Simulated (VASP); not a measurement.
# BiTe2O (P3m1) in VASP: single point with PBE

Aim: the single point of BiTe2O with PBE.

Everything below comes from runs of VASP 6.6.1. Logs are shortened: lines on timing, memory, paths and dates and some standing lists are left out, and cuts for length are marked.

## Step 1: The cell of the first run

Symmetry: P3m1, No. 156, trigonal system. Conventional cell: a = 3.954 Å, b = 3.954 Å, c = 8.000 Å, α = 90.00°, β = 90.00°, γ = 120.00°. Bi (site symmetry 3m) has 3 O at 2.30 Å within 3.0 Å. Within 4.1 Å of Te (site symmetry 3m) lie 9 Te at 3.11 to 3.95 Å and 1 Bi at 3.20 Å and 3 O at 3.68 Å. Within 4.0 Å of Te (site symmetry 3m) lie 1 O at 3.01 Å and 9 Te at 3.11 to 3.95 Å and 3 Bi at 3.53 Å. O (site symmetry 3m) has 3 Bi at 2.30 Å and 1 Te at 3.01 Å within 3.1 Å.

The cell was generated, and may not be a known phase.

## Step 2: Single point, PBE

The input, INCAR:

```
SYSTEM = BiTe2O
PREC = Accurate
ENCUT = 600
EDIFF = 1E-6
ISMEAR = 0
SIGMA = 0.1
LREAL = .FALSE.
LASPH = .TRUE.
NELM = 120
ALGO = Normal
ISIF = 2
LWAVE = .FALSE.
LCHARG = .FALSE.
GGA = PE
NBANDS = 24
GGA_COMPAT = .FALSE.
```

The input, KPOINTS:

```
regular mesh
0
G
  6 6 2
  0 0 0
```

The input, POSCAR:

```
BiTe2O
1.0
    3.9540674024      0.0000000000      0.0000000000
   -1.9770337012      3.4243228188      0.0000000000
    0.0000000000      0.0000000000      7.9996733489
Bi Te O
1 2 1
Direct
    0.6666666667      0.3333333333      0.3991052093
    0.6666666667      0.3333333333      0.9996265253
    0.0000000000      0.0000000000      0.7361775659
    0.0000000000      0.0000000000      0.3601848696
```

Potentials or basis: VASP PAW PBE potentials, release 64 (Bi_d, Te, O).

Started as:

```console
$ cat potpaw_PBE.64/Bi_d/POTCAR potpaw_PBE.64/Te/POTCAR potpaw_PBE.64/O/POTCAR > POTCAR
$ mpirun -np 1 vasp_std > vasp.out
```

OUTCAR:

```text
SYSTEM = BiTe2O
   PREC = Accurate
   ENCUT = 600
   EDIFF = 1E-6
   ISMEAR = 0
   LREAL = .FALSE.
   LASPH = .TRUE.
   NELM = 120
   ISIF = 2
   GGA = PE

 ion  position               nearest neighbor table
   1  0.667  0.333  0.399-   4 2.30   4 2.30   4 2.30   2 3.20   3 3.53   3 3.53   3 3.53
   2  0.667  0.333  1.000-   3 3.11   3 3.11   3 3.11   1 3.20
   3  0.000  0.000  0.736-   2 3.11   2 3.11   2 3.11   1 3.53   1 3.53   1 3.53
   4  0.000  0.000  0.360-   1 2.30   1 2.30   1 2.30

  LATTYP: Found a hexagonal cell.
 ALAT       =     3.9540674024
 C/A-ratio  =     2.0231504764

  Lattice vectors:

 A1 = (   3.9540674024,   0.0000000000,   0.0000000000)
 A2 = (  -1.9770337012,   3.4243228188,   0.0000000000)
 A3 = (   0.0000000000,   0.0000000000,   7.9996733489)

Analysis of symmetry for initial positions (statically):
=====================================================================
 Subroutine PRICEL returns:
 Original cell was already a primitive cell.

 Routine SETGRP: Setting up the symmetry group for a
 hexagonal supercell.

 Subroutine GETGRP returns: Found  6 space group operations
 (whereof  6 operations were pure point group operations)
 out of a pool of 24 trial point group operations.

The static configuration has the point symmetry C_3v.

Analysis of symmetry for dynamics (positions and initial velocities):
=====================================================================
 Subroutine PRICEL returns:
 Original cell was already a primitive cell.

 Routine SETGRP: Setting up the symmetry group for a
 hexagonal supercell.

 Subroutine GETGRP returns: Found  6 space group operations
 (whereof  6 operations were pure point group operations)
 out of a pool of 24 trial point group operations.

The dynamic configuration has the point symmetry C_3v.

 Subroutine INISYM returns: Found  6 space group operations
 (whereof  6 operations are pure point group operations),
 and found     1 'primitive' translations

----------------------------------------------------------------------------------------

                                     Primitive cell

  volume of cell :     108.3156

  direct lattice vectors                    reciprocal lattice vectors
     3.954067402  0.000000000  0.000000000     0.252904136  0.146014271  0.000000000
    -1.977033701  3.424322819  0.000000000     0.000000000  0.292028542  0.000000000
     0.000000000  0.000000000  7.999673349     0.000000000  0.000000000  0.125005104

  length of vectors
     3.954067402  3.954067402  7.999673349     0.292028542  0.292028542  0.125005104

  position of ions in fractional coordinates (direct lattice)
     0.666666667  0.333333333  0.399105209
     0.666666667  0.333333333  0.999626525
     0.000000000  0.000000000  0.736177566
     0.000000000  0.000000000  0.360184870

  ion indices of the primitive-cell ions
   primitive index   ion index
                 1           1
                 2           2
                 3           3
                 4           4

----------------------------------------------------------------------------------------

 KPOINTS: regular mesh

Automatic generation of k-mesh.
 Grid dimensions read from file:
 generate k-points for:    6    6    2

 Generating k-lattice:

  Cartesian coordinates                     Fractional coordinates (reciprocal lattice)
     0.042150689  0.024335712  0.000000000     0.166666667 -0.000000000  0.000000000
     0.000000000  0.048671424  0.000000000     0.000000000  0.166666667  0.000000000
     0.000000000  0.000000000  0.062502552     0.000000000  0.000000000  0.500000000

  Length of vectors
     0.048671424  0.048671424  0.062502552

  Shift w.r.t. Gamma in fractional coordinates (k-lattice)
     0.000000000  0.000000000  0.000000000

 Subroutine IBZKPT returns following result:
 ===========================================

 Found     14 irreducible k-points:

 Following reciprocal coordinates:
            Coordinates               Weight
  0.000000  0.000000  0.000000      1.000000
  0.166667 -0.000000  0.000000      6.000000
  0.333333  0.000000  0.000000      6.000000
  0.500000  0.000000  0.000000      3.000000
  0.166667  0.166667  0.000000      6.000000
  0.333333  0.166667  0.000000     12.000000
  0.333333  0.333333  0.000000      2.000000
  0.000000  0.000000  0.500000      1.000000
  0.166667 -0.000000  0.500000      6.000000
  0.333333  0.000000  0.500000      6.000000
  0.500000  0.000000  0.500000      3.000000
  0.166667  0.166667  0.500000      6.000000
  0.333333  0.166667  0.500000     12.000000
  0.333333  0.333333  0.500000      2.000000
   k-points           NKPTS =     14   k-points in BZ     NKDIM =     14   number of bands    NBANDS=     24
   number of dos      NEDOS =    301   number of ions     NIONS =      4
   total plane-waves  NPLWV =  65536
   dimension x,y,z NGX =    32 NGY =   32 NGZ =   64
   dimension x,y,z NGXF=    64 NGYF=   64 NGZF=  128
   ions per type =               1   2   1
   NGX,Y,Z   is equivalent  to a cutoff of  13.45, 13.45, 13.30 a.u.
   NGXF,Y,Z  is equivalent  to a cutoff of  26.91, 26.91, 26.60 a.u.
 SYSTEM =  BiTe2O
   PREC   = accura    normal or accurate (medium, high low for compatibility)
   ISTART =      0    job   : 0-new  1-cont  2-samecut
   ICHARG =      2    charge: 1-file 2-atom 10-const
   ISPIN  =      1    spin polarized calculation?
   LNONCOLLINEAR =      F non collinear calculations
   LSORBIT =      F    spin-orbit coupling
   LASPH  =      T    aspherical Exc in radial PAW
   ENCUT  =  600.0 eV  44.10 Ry    6.64 a.u.   7.90  7.90 15.98*2*pi/ulx,y,z
   NELM   =    120;   NELMIN=  2; NELMDL= -5     # of ELM steps
   EDIFF  = 0.1E-05   stopping-criterion for ELM
   LREAL  =      F    real-space projection
   EDIFFG = 0.1E-04   stopping-criterion for IOM
   NSW    =      0    number of steps for IOM
   IBRION =     -1    ionic relax: 0-MD 1-quasi-New 2-CG
   NFREE  =      0    steps in history (QN), initial steepest desc. (CG)
   ISIF   =      2    stress and relaxation
   ISYM   =      2    0-nonsym 1-usesym 2-fastsym
   POTIM  = 0.5000    time-step for ionic-motion
   TEBEG  =    0.0;   TEEND  =   0.0 temperature during run
   PSTRESS=    0.0 pullay stress
   NELECT =      33.0000    total number of electrons
   NUPDOWN=      -1.0000    fix difference up-down
   EMIN   =  10.00;   EMAX   =-10.00  energy-range for DOS
   EFERMI =   0.00;   METHOD = LEGACY
   ISMEAR =     0;   SIGMA  =   0.10  broadening in eV -4-tet -1-fermi 0-gaus
   EFERMI_NEDOS =   21; number of points for ismear=-14 and -15
   IALGO  =     38    algorithm
   IMIX   =      4    mixing-type and parameters
     AMIX     =   0.40;   BMIX     =  1.00
     AMIX_MAG =   1.60;   BMIX_MAG =  1.00
  volume/ion in A,a.u.               =      27.08       182.74
  Fermi-wavevector in a.u.,A,eV,Ry     =   1.101579  2.081683 16.510359  1.213477
  Thomas-Fermi vector in A             =   2.238009
   LORBIT       =      0    0 simple, 1 ext, 2 COOP (PROOUT), +10 PAW based schemes
   GGA     = PE    functional components
   LHFCALC =     F    Hartree Fock is set to
   AEXX    =    0.0000 exact exchange contribution
   IVDW    =     0    specifies the selected vdW correction
   LEPSILON=     F    determine dielectric tensor
   LRPA    =     F    only Hartree local field effects (RPA)
 non-spin polarized calculation
 Gauss-broadening in eV      SIGMA  =   0.10
  energy-cutoff  :      600.00
  volume of cell :      108.32
 maximum number of plane-waves:      3654
 NGX is ok and might be reduce to    32
   NGX = 15   NGY = 15   NGZ = 31

 number of electron      33.0000000 magnetization

 Free energy of the ion-electron system (eV)
  ---------------------------------------------------
  ext. energy  EPLUGINS =         0.00000000
  ---------------------------------------------------
  free energy    TOTEN  =       -15.73577705 eV

  energy without entropy =      -15.72262973  energy(sigma->0) =      -15.72920339

 E-fermi :   6.3683     XC(G=0):  -9.4954

 val. band max:        6.2172462508   @ k =   0.3333   0.3333   0.0000
 cond. band min:       6.3747287089   @ k =   0.1667   0.1667   0.5000
 fundamental gap:      0.1574824581
 Fermi energy:         6.3682777521

 k-point     1 :       0.0000    0.0000    0.0000
  band No.  band energies     occupation
      1     -17.4273      2.00000
      2     -17.3898      2.00000
      3     -17.3898      2.00000
      4     -17.3149      2.00000
      5     -17.3149      2.00000
      6     -12.5775      2.00000
[... 16 lines left out ...]
     23      12.1773      0.00000
     24      13.3999      0.00000

 k-point     2 :       0.1667   -0.0000    0.0000
  band No.  band energies     occupation
      1     -17.4473      2.00000
      2     -17.3756      2.00000
      3     -17.3692      2.00000
      4     -17.3201      2.00000
      5     -17.3160      2.00000
      6     -12.4416      2.00000
[... 16 lines left out ...]
     23      12.5725      0.00000
     24      13.3283      0.00000

 k-point     3 :       0.3333    0.0000    0.0000
  band No.  band energies     occupation
      1     -17.4796      2.00000
      2     -17.3472      2.00000
      3     -17.3376      2.00000
      4     -17.3290      2.00000
      5     -17.3181      2.00000
      6     -12.1376      2.00000
[... 16 lines left out ...]
     23      12.2129      0.00000
     24      14.4224      0.00000
[... 244 lines left out ...]
 k-point    13 :       0.3333    0.1667    0.5000
  band No.  band energies     occupation
      1     -17.4812      2.00000
      2     -17.3458      2.00000
      3     -17.3332      2.00000
      4     -17.3234      2.00000
      5     -17.3205      2.00000
      6     -11.9661      2.00000
[... 16 lines left out ...]
     23      12.1195      0.00000
     24      13.8571      0.00000

 k-point    14 :       0.3333    0.3333    0.5000
  band No.  band energies     occupation
      1     -17.4734      2.00000
      2     -17.3447      2.00000
      3     -17.3306      2.00000
      4     -17.3269      2.00000
      5     -17.3253      2.00000
      6     -11.8753      2.00000
[... 16 lines left out ...]
     23      13.8595      0.00000
     24      14.3279      0.00000

------------------------ aborting loop because EDIFF is reached ----------------------------------------

  FORCE on cell =-STRESS in cart. coord.  units (eV):
  Direction    XX          YY          ZZ          XY          YZ          ZX
  --------------------------------------------------------------------------------------
  -------------------------------------------------------------------------------------
  Total        0.1608496      0.1608496     -0.1461347     -0.0000000      0.0000000      0.0000000
  in kB        2.3792473      2.3792473     -2.1615877     -0.0000000      0.0000000      0.0000000
  external PRESSURE =       0.8656356 kB  Pullay stress =       0.0000000 kB

 VOLUME and BASIS-vectors are now :
 -----------------------------------------------------------------------------
  energy-cutoff  :      600.00
  volume of cell :      108.32
      direct lattice vectors                 reciprocal lattice vectors
     3.954067402  0.000000000  0.000000000     0.252904136  0.146014271  0.000000000
    -1.977033701  3.424322819  0.000000000     0.000000000  0.292028542  0.000000000
     0.000000000  0.000000000  7.999673349     0.000000000  0.000000000  0.125005104

 POSITION                                       TOTAL-FORCE (eV/Angst)
 -----------------------------------------------------------------------------------
      1.97703      1.14144      3.19271        -0.000000      0.000000     -0.007246
      1.97703      1.14144      7.99669         0.000000     -0.000000      0.141365
      0.00000      0.00000      5.88918         0.000000     -0.000000     -0.054138
      0.00000      0.00000      2.88136         0.000000     -0.000000     -0.079981
 -----------------------------------------------------------------------------------
    total drift:                               -0.000001      0.000000      0.000414

  FREE ENERGIE OF THE ION-ELECTRON SYSTEM (eV)
  ---------------------------------------------------
  free  energy   TOTEN  =       -15.7357770460 eV

  energy  without entropy=      -15.7226297252  energy(sigma->0) =      -15.72920339
```

Wall time 59 s (1 thread of Intel Xeon 8481C, shared host); peak memory 0.26 GiB.

Results:

* Free energy: -15.7358 eV
* Pressure: 0.1 GPa
* Largest force: 0.141 eV/Å
* Band gap on the k mesh: zero (an odd number of electrons rules out a gap without spin polarisation)

Forces on the atoms (eV/Å):
```
Bi   0.000  0.000 -0.007
Te   0.000  0.000  0.141
Te   0.000  0.000 -0.054
O    0.000  0.000 -0.080
```

Levels at points of the mesh, in eV from the Fermi level:
```
           k point  band 13  band 14  band 15  band 16  band 17  band 18  band 19  band 20
(0.00, 0.00, 0.00)    -3.01    -1.00    -1.00    -0.48     0.71     0.71     2.72     2.73
(0.50, 0.00, 0.00)    -3.53    -2.69    -2.37    -0.51    -0.40     0.36     0.46     2.40
(0.00, 0.00, 0.50)    -2.02    -1.01    -1.01     0.48     0.69     0.69     1.82     2.74
(0.50, 0.00, 0.50)    -3.36    -2.99    -2.42    -2.31     0.04     0.50     1.45     2.07
```

Caveat: the k points lie up to 0.39 Å⁻¹ apart, too coarse for converged energies and pressures of a metal; spin-orbit coupling is left out, which moves the levels of the heavy elements; an odd number of electrons without spin polarisation forces a metal; a magnetic or distorted state may lie lower.

The gap in the log of VASP goes by the Fermi energy; the results here count the filled bands.